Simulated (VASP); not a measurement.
Pb: single point with PBEsol

The system is Pb.

```xyz
1
Lattice="-2.2854 2.2854 1.4855 2.2854 -2.2854 1.4855 2.2854 2.2854 -1.4855" Properties=species:S:1:pos:R:3 pbc="T T T"
Pb    0.0000    0.0000    0.0000
```

This cell differs from its parent crystal: ratio of the length along z to the lengths across it x 0.65, volume and fractional coordinates fixed.

* Program: VASP 6.6.1
* Task: single point
* Functional: PBEsol
* Potentials or basis: VASP PAW PBE potentials, release 64 (Pb_d)
* Cutoff: 520 eV
* k mesh: 18 × 18 × 18
* Occupations: gaussian, width 0.15 eV
* Spin: no spin polarisation
* Dipole correction: no
* Further INCAR settings: ALGO = Fast; EDIFF = 1e-06; NBANDS = 13

```json
{
 "Pressure": "2.4 GPa",
 "Band gap on the k mesh": "zero (bands 7 and 8 overlap by 7.29 eV)"
}
```

Stress tensor (GPa, compression positive):
```
-2.27  0.00  0.00
 0.00 -2.27  0.00
 0.00  0.00 11.81
```

Levels at points of the mesh, in eV from the Fermi level:
| k point | band 3 | band 4 | band 5 | band 6 | band 7 | band 8 | band 9 | band 10 | band 11 | band 12 |
| --- | --- | --- | --- | --- | --- | --- | --- | --- | --- | --- |
| (0.00, 0.00, 0.00) | -16.82 | -16.81 | -16.81 | -11.84 | 4.15 | 4.15 | 7.62 | 8.67 | 11.86 | 13.91 |
| (0.50, 0.00, 0.00) | -16.87 | -16.80 | -16.51 | -6.33 | -3.63 | 2.95 | 3.26 | 6.52 | 7.68 | 11.49 |
| (0.50, 0.50, 0.00) | -16.91 | -16.82 | -16.67 | -9.57 | -4.49 | 6.26 | 9.15 | 10.32 | 11.28 | 12.02 |
| (0.50, 0.50, 0.50) | -16.72 | -16.69 | -16.69 | -7.43 | -2.35 | -2.35 | 2.94 | 6.80 | 10.99 | 19.45 |

Run time: 83 s on 1 thread of Intel(R) Xeon(R) 6975P-C (Granite Rapids) (shared host), peak memory 0.3 GiB.

Caveat: the stress differs along the axes, from -2 to 12 GPa; the PAW data sets were made with another functional, which shifts forces and pressure a little; spin-orbit coupling is left out, which moves the levels of the heavy elements.
